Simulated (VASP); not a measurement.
# I (P6_3/mmc) in VASP: a series of runs

Runs on I. Level: r2SCAN. Tasks: single point.

All numbers are computed with VASP 6.6.1; they aren't measurements. Logs are shortened: lines on timing, memory, paths and dates and some standing lists are left out, and cuts for length are marked.

## 1. The cell of the first run

Symmetry: P6_3/mmc, No. 194, hexagonal system. Conventional cell: a = 3.012 Å, b = 3.012 Å, c = 5.123 Å, α = 90.00°, β = 90.00°, γ = 120.00°. I (site symmetry -6m2) has 12 I at 3.01 to 3.10 Å within 4.0 Å.

## 2. Single point, r2SCAN

Input file POSCAR:

```
I
1.0
    3.0116658800      0.0000000000      0.0000000000
   -1.5058329400      2.6081791598      0.0000000000
    0.0000000000      0.0000000000      5.1234025233
I
2
Direct
    0.3333333333      0.6666666667      0.2500000000
    0.6666666667      0.3333333333      0.7500000000
```

Input file INCAR.step1:

```
SYSTEM = I
PREC = Accurate
ENCUT = 520
ISMEAR = -1
SIGMA = 0.05
LREAL = .False.
LASPH = .True.
NELM = 60
NBANDS = 14
GGA = PE
ALGO = Normal
EDIFF = 1E-4
LWAVE = .True.
LCHARG = .False.
```

Input file INCAR.step2:

```
SYSTEM = I
PREC = Accurate
ENCUT = 520
EDIFF = 1E-6
ISMEAR = -1
SIGMA = 0.05
LREAL = .False.
LASPH = .True.
NELM = 60
ALGO = Normal
ISIF = 2
LWAVE = .False.
LCHARG = .False.
METAGGA = R2SCAN
LMIXTAU = .True.
NBANDS = 14
ISTART = 1
```

Input file KPOINTS:

```
Automatic mesh
0
Gamma
  7 7 4
  0 0 0
```

Potentials or basis: VASP PAW PBE potentials, release 64 (I).

Run with:

```console
> cat potpaw_PBE.64/I/POTCAR > POTCAR
> cp INCAR.step1 INCAR
> mpirun -np 1 vasp_std > vasp.out
> cp INCAR.step2 INCAR
> mpirun -np 1 vasp_std > vasp.out
```

OUTCAR:

```text
SYSTEM = I
   PREC = Accurate
   ENCUT = 520
   EDIFF = 1E-6
   ISMEAR = -1
   LREAL = .False.
   LASPH = .True.
   NELM = 60
   ISIF = 2
   METAGGA = R2SCAN
   ISTART = 1

 ion  position               nearest neighbor table
   1  0.333  0.667  0.250-   2 3.10   2 3.10   2 3.10   2 3.10   2 3.10   2 3.10
   2  0.667  0.333  0.750-   1 3.10   1 3.10   1 3.10   1 3.10   1 3.10   1 3.10

  LATTYP: Found a hexagonal cell.
 ALAT       =     3.0116658800
 C/A-ratio  =     1.7011855655

  Lattice vectors:

 A1 = (   3.0116658800,   0.0000000000,   0.0000000000)
 A2 = (  -1.5058329400,   2.6081791598,   0.0000000000)
 A3 = (   0.0000000000,   0.0000000000,   5.1234025233)

Analysis of symmetry for initial positions (statically):
=====================================================================
 Subroutine PRICEL returns:
 Original cell was already a primitive cell.

 Routine SETGRP: Setting up the symmetry group for a
 hexagonal supercell.

 Subroutine GETGRP returns: Found 24 space group operations
 (whereof 12 operations were pure point group operations)
 out of a pool of 24 trial point group operations.

The static configuration has the point symmetry D_3d.
 The point group associated with its full space group is D_6h.

Analysis of symmetry for dynamics (positions and initial velocities):
=====================================================================
 Subroutine PRICEL returns:
 Original cell was already a primitive cell.

 Routine SETGRP: Setting up the symmetry group for a
 hexagonal supercell.

 Subroutine GETGRP returns: Found 24 space group operations
 (whereof 12 operations were pure point group operations)
 out of a pool of 24 trial point group operations.

The dynamic configuration has the point symmetry D_3d.
 The point group associated with its full space group is D_6h.

 Subroutine INISYM returns: Found 24 space group operations
 (whereof 12 operations are pure point group operations),
 and found     1 'primitive' translations

----------------------------------------------------------------------------------------

                                     Primitive cell

  volume of cell :      40.2441

  direct lattice vectors                    reciprocal lattice vectors
     3.011665880  0.000000000  0.000000000     0.332042145  0.191704622  0.000000000
    -1.505832940  2.608179160  0.000000000     0.000000000  0.383409244  0.000000000
     0.000000000  0.000000000  5.123402523     0.000000000  0.000000000  0.195182790

  length of vectors
     3.011665880  3.011665880  5.123402523     0.383409244  0.383409244  0.195182790

  position of ions in fractional coordinates (direct lattice)
     0.333333333  0.666666667  0.250000000
     0.666666667  0.333333333  0.750000000

  ion indices of the primitive-cell ions
   primitive index   ion index
                 1           1
                 2           2

----------------------------------------------------------------------------------------

 KPOINTS: Automatic mesh

Automatic generation of k-mesh.
 Grid dimensions read from file:
 generate k-points for:    7    7    4

 Generating k-lattice:

  Cartesian coordinates                     Fractional coordinates (reciprocal lattice)
     0.047434592  0.027386375  0.000000000     0.142857143  0.000000000  0.000000000
     0.000000000  0.054772749  0.000000000     0.000000000  0.142857143  0.000000000
     0.000000000  0.000000000  0.048795698     0.000000000  0.000000000  0.250000000

  Length of vectors
     0.054772749  0.054772749  0.048795698

  Shift w.r.t. Gamma in fractional coordinates (k-lattice)
     0.000000000  0.000000000  0.000000000

 Subroutine IBZKPT returns following result:
 ===========================================

 Found     24 irreducible k-points:

 Following reciprocal coordinates:
            Coordinates               Weight
  0.000000  0.000000  0.000000      1.000000
  0.142857  0.000000  0.000000      6.000000
  0.285714  0.000000  0.000000      6.000000
  0.428571  0.000000  0.000000      6.000000
  0.142857  0.142857  0.000000      6.000000
  0.285714  0.142857  0.000000     12.000000
[... 16 lines left out ...]
  0.428571  0.142857  0.500000      6.000000
  0.285714  0.285714  0.500000      6.000000
   k-points           NKPTS =     24   k-points in BZ     NKDIM =     24   number of bands    NBANDS=     14
   number of dos      NEDOS =    301   number of ions     NIONS =      2
   total plane-waves  NPLWV =  23040
   dimension x,y,z NGX =    24 NGY =   24 NGZ =   40
   dimension x,y,z NGXF=    48 NGYF=   48 NGZF=   80
   ions per type =               2
   NGX,Y,Z   is equivalent  to a cutoff of  13.25, 13.25, 12.98 a.u.
   NGXF,Y,Z  is equivalent  to a cutoff of  26.50, 26.50, 25.96 a.u.
 SYSTEM =  I
   PREC   = accura    normal or accurate (medium, high low for compatibility)
   ISTART =      1    job   : 0-new  1-cont  2-samecut
   ICHARG =      0    charge: 1-file 2-atom 10-const
   ISPIN  =      1    spin polarized calculation?
   LNONCOLLINEAR =      F non collinear calculations
   LSORBIT =      F    spin-orbit coupling
   LASPH  =      T    aspherical Exc in radial PAW
   ENCUT  =  520.0 eV  38.22 Ry    6.18 a.u.   5.60  5.60  9.53*2*pi/ulx,y,z
   NELM   =     60;   NELMIN=  2; NELMDL=  0     # of ELM steps
   EDIFF  = 0.1E-05   stopping-criterion for ELM
   LREAL  =      F    real-space projection
   EDIFFG = 0.1E-04   stopping-criterion for IOM
   NSW    =      0    number of steps for IOM
   IBRION =     -1    ionic relax: 0-MD 1-quasi-New 2-CG
   NFREE  =      0    steps in history (QN), initial steepest desc. (CG)
   ISIF   =      2    stress and relaxation
   ISYM   =      2    0-nonsym 1-usesym 2-fastsym
   POTIM  = 0.5000    time-step for ionic-motion
   TEBEG  =    0.0;   TEEND  =   0.0 temperature during run
   PSTRESS=    0.0 pullay stress
   NELECT =      14.0000    total number of electrons
   NUPDOWN=      -1.0000    fix difference up-down
   EMIN   =  10.00;   EMAX   =-10.00  energy-range for DOS
   EFERMI =   0.00;   METHOD = LEGACY
   ISMEAR =    -1;   SIGMA  =   0.05  broadening in eV -4-tet -1-fermi 0-gaus
   EFERMI_NEDOS =   21; number of points for ismear=-14 and -15
   IALGO  =     38    algorithm
   IMIX   =      4    mixing-type and parameters
     AMIX     =   0.40;   BMIX     =  1.00
     AMIX_MAG =   1.60;   BMIX_MAG =  1.00
  volume/ion in A,a.u.               =      20.12       135.79
  Fermi-wavevector in a.u.,A,eV,Ry     =   1.151375  2.175782 18.036744  1.325663
  Thomas-Fermi vector in A             =   2.288033
   LORBIT       =      0    0 simple, 1 ext, 2 COOP (PROOUT), +10 PAW based schemes
   METAGGA = R2SCAN    functional components
   LHFCALC =     F    Hartree Fock is set to
   AEXX    =    0.0000 exact exchange contribution
   IVDW    =     0    specifies the selected vdW correction
   LEPSILON=     F    determine dielectric tensor
   LRPA    =     F    only Hartree local field effects (RPA)
 non-spin polarized calculation
  energy-cutoff  :      520.00
  volume of cell :       40.24
 maximum number of plane-waves:      1104
 NGX is ok and might be reduce to    24

 number of electron      14.0000002 magnetization

 Free energy of the ion-electron system (eV)
  ---------------------------------------------------
  ext. energy  EPLUGINS =         0.00000000
  ---------------------------------------------------
  free energy    TOTEN  =       -44.69457798 eV

  energy without entropy =      -44.68112774  energy(sigma->0) =      -44.68785286

 E-fermi :  13.4941     XC(G=0): -12.4081

 val. band max:       13.3828103096   @ k =   0.2857   0.0000   0.5000
 cond. band min:      13.5685683424   @ k =   0.1429   0.1429   0.2500
 fundamental gap:      0.1857580328
 Fermi energy:        13.4941172174

 k-point     1 :       0.0000    0.0000    0.0000
  band No.  band energies     occupation
      1      -5.9778      2.00000
      2      -1.9775      2.00000
      3       3.3507      2.00000
      4      14.9708      0.00000
      5      14.9708      0.00000
      6      15.8682      0.00000
      7      16.7579      0.00000
      8      16.7579      0.00000
      9      21.5813      0.00000
     10      22.0837      0.00000
     11      23.5374      0.00000
     12      23.5374      0.00000
     13      24.4896      0.00000
     14      25.2106      0.00000

 k-point     2 :       0.1429    0.0000    0.0000
  band No.  band energies     occupation
      1      -5.5156      2.00000
      2      -1.5645      2.00000
      3       3.8181      2.00000
      4      11.7648      2.00000
      5      13.7248      0.01964
      6      14.6053      0.00000
      7      15.6112      0.00000
      8      16.5056      0.00000
      9      20.2381      0.00000
     10      22.7715      0.00000
     11      23.0726      0.00000
     12      23.3901      0.00000
     13      24.4150      0.00000
     14      24.9853      0.00000

 k-point     3 :       0.2857    0.0000    0.0000
  band No.  band energies     occupation
      1      -4.1589      2.00000
      2      -0.4420      2.00000
      3       5.1754      2.00000
      4       7.2817      2.00000
      5      10.5603      2.00000
      6      12.0844      2.00000
      7      13.9571      0.00019
      8      15.3527      0.00000
      9      18.1287      0.00000
     10      20.7447      0.00000
     11      22.3822      0.00000
     12      23.5471      0.00000
     13      24.3819      0.00000
     14      24.3851      0.00000

 k-point     4 :       0.4286    0.0000    0.0000
  band No.  band energies     occupation
      1      -2.1372      2.00000
      2       0.3344      2.00000
      3       4.6492      2.00000
      4       6.9386      2.00000
      5       7.1388      2.00000
      6      11.1477      2.00000
      7      11.2125      2.00000
      8      14.5089      0.00000
      9      17.1612      0.00000
     10      20.3489      0.00000
     11      21.7670      0.00000
     12      22.8320      0.00000
     13      25.1270      0.00000
     14      26.2100      0.00000

 k-point     5 :       0.1429    0.1429    0.0000
  band No.  band energies     occupation
      1      -4.6044      2.00000
      2      -0.7866      2.00000
      3       4.7333      2.00000
      4       9.1429      2.00000
      5      10.3914      2.00000
      6      13.2194      1.99181
      7      14.2715      0.00000
      8      14.7006      0.00000
      9      20.9368      0.00000
     10      21.1777      0.00000
     11      22.0761      0.00000
[... 276 lines left out ...]
 k-point    22 :       0.2857    0.1429    0.5000
  band No.  band energies     occupation
      1      -1.6119      2.00000
      2      -1.6119      2.00000
      3       6.2571      2.00000
      4       6.2571      2.00000
      5      10.0524      2.00000
      6      10.0524      2.00000
      7      12.1693      2.00000
      8      12.1693      2.00000
      9      20.2292      0.00000
     10      20.2292      0.00000
     11      22.0139      0.00000
     12      22.0139      0.00000
     13      24.5295      0.00000
     14      24.5295      0.00000

 k-point    23 :       0.4286    0.1429    0.5000
  band No.  band energies     occupation
      1      -0.3057      2.00000
      2      -0.3057      2.00000
      3       4.2205      2.00000
      4       4.2205      2.00000
      5       9.6118      2.00000
      6       9.6118      2.00000
      7      12.8501      1.99999
      8      12.8501      1.99999
      9      19.0303      0.00000
     10      19.0303      0.00000
     11      21.2558      0.00000
     12      21.2558      0.00000
     13      24.1330      0.00000
     14      24.1330      0.00000

 k-point    24 :       0.2857    0.2857    0.5000
  band No.  band energies     occupation
      1      -0.1228      2.00000
      2      -0.1228      2.00000
      3       5.2745      2.00000
      4       5.2745      2.00000
      5       7.2481      2.00000
      6       7.2481      2.00000
      7      13.0740      1.99955
      8      13.0740      1.99955
      9      19.8653      0.00000
     10      19.8653      0.00000
     11      21.4269      0.00000
     12      21.4269      0.00000
     13      26.2563      0.00000
     14      26.2563      0.00000

------------------------ aborting loop because EDIFF is reached ----------------------------------------

  FORCE on cell =-STRESS in cart. coord.  units (eV):
  Direction    XX          YY          ZZ          XY          YZ          ZX
  --------------------------------------------------------------------------------------
  -------------------------------------------------------------------------------------
  Total       15.0248556     15.0248556     15.0199847      0.0000000     -0.0000000      0.0000000
  in kB      598.1611489    598.1611489    597.9672316      0.0000000     -0.0000000      0.0000000
  external PRESSURE =     598.0965098 kB  Pullay stress =       0.0000000 kB

 VOLUME and BASIS-vectors are now :
 -----------------------------------------------------------------------------
  energy-cutoff  :      520.00
  volume of cell :       40.24
      direct lattice vectors                 reciprocal lattice vectors
     3.011665880  0.000000000  0.000000000     0.332042145  0.191704622  0.000000000
    -1.505832940  2.608179160  0.000000000     0.000000000  0.383409244  0.000000000
     0.000000000  0.000000000  5.123402523     0.000000000  0.000000000  0.195182790

 POSITION                                       TOTAL-FORCE (eV/Angst)
 -----------------------------------------------------------------------------------
     -0.00000      1.73879      1.28085         0.000000     -0.000000      0.000000
      1.50583      0.86939      3.84255        -0.000000      0.000000      0.000000
 -----------------------------------------------------------------------------------
    total drift:                               -0.000000      0.000000      0.000000

  FREE ENERGIE OF THE ION-ELECTRON SYSTEM (eV)
  ---------------------------------------------------
  free  energy   TOTEN  =       -44.6945779848 eV

  energy  without entropy=      -44.6811277366  energy(sigma->0) =      -44.68785286
```

Run time: 47 s. Hardware: 1 thread of Intel Xeon Platinum 8259CL at 2.50GHz (Skylake/Cascade Lake), shared host; peak memory 0.17 GiB.

What came out:

| Item | Value |
| --- | --- |
| Free energy | -44.6946 eV |
| Pressure | 59.8 GPa |
| Band gap on the k mesh | zero (bands 7 and 8 overlap by 6.03 eV) |

Caveat: the cell stands under pressure; the PAW data sets were made with another functional, which shifts forces and pressure a little; spin-orbit coupling is left out, which moves the levels of the heavy elements.

## 3. Single point, r2SCAN

This run uses another cell than the first one, of 22.13 Å³/atom.

Input file POSCAR:

```
I
1.0
    3.0778850315      0.0000000000      0.0000000000
   -1.5389425158      2.6655266272      0.0000000000
    0.0000000000      0.0000000000      5.3937156867
I
2
Direct
    0.3333333333      0.6666666667      0.2500000000
    0.6666666667      0.3333333333      0.7500000000
```

Input file INCAR.step1:

```
ALGO = Normal
EDIFF = 1E-4
ENCUT = 520
GGA = PE
ISMEAR = -1
LASPH = T
LCHARG = F
LREAL = F
LWAVE = T
NBANDS = 14
NELM = 80
PREC = Accurate
SIGMA = 0.05
```

Input file INCAR.step2:

```
ALGO = Normal
EDIFF = 1E-7
ENCUT = 520
ISIF = 2
ISMEAR = -1
ISTART = 1
LASPH = T
LCHARG = F
LMIXTAU = T
LREAL = F
LWAVE = F
METAGGA = R2SCAN
NBANDS = 14
NELM = 80
PREC = Accurate
SIGMA = 0.05
```

Input file KPOINTS:

```
k-points
0
Gamma
  7 7 4
```

Potentials or basis: VASP PAW PBE potentials, release 64 (I).

Run with:

```console
> cat potpaw_PBE.64/I/POTCAR > POTCAR
> cp INCAR.step1 INCAR
> mpirun -np 1 vasp_std > vasp.out
> cp INCAR.step2 INCAR
> mpirun -np 1 vasp_std > vasp.out
```

It took 53 s on 1 thread of Intel Xeon Platinum 8259CL at 2.50GHz (Skylake/Cascade Lake), shared host; peak memory 0.16 GiB.

The run converged. Its results:

- Free energy: -45.9280 eV
- Pressure: 39.8 GPa
- Band gap on the k mesh: zero (bands 7 and 8 overlap by 5.20 eV)

Levels at points of the mesh, in eV from the Fermi level:
```csv
k point,band 5,band 6,band 7,band 8,band 9,band 10
"(0.00, 0.00, 0.00)",1.72,1.72,3.10,3.10,8.45,8.49
"(0.00, 0.00, 0.50)",2.38,2.38,2.38,2.38,9.34,9.34
```

Caveat: the cell stands under pressure; the PAW data sets were made with another functional, which shifts forces and pressure a little; spin-orbit coupling is left out, which moves the levels of the heavy elements.

[end of part 1 of 2]

The gap in the log of VASP goes by the Fermi energy; the results here count the filled bands.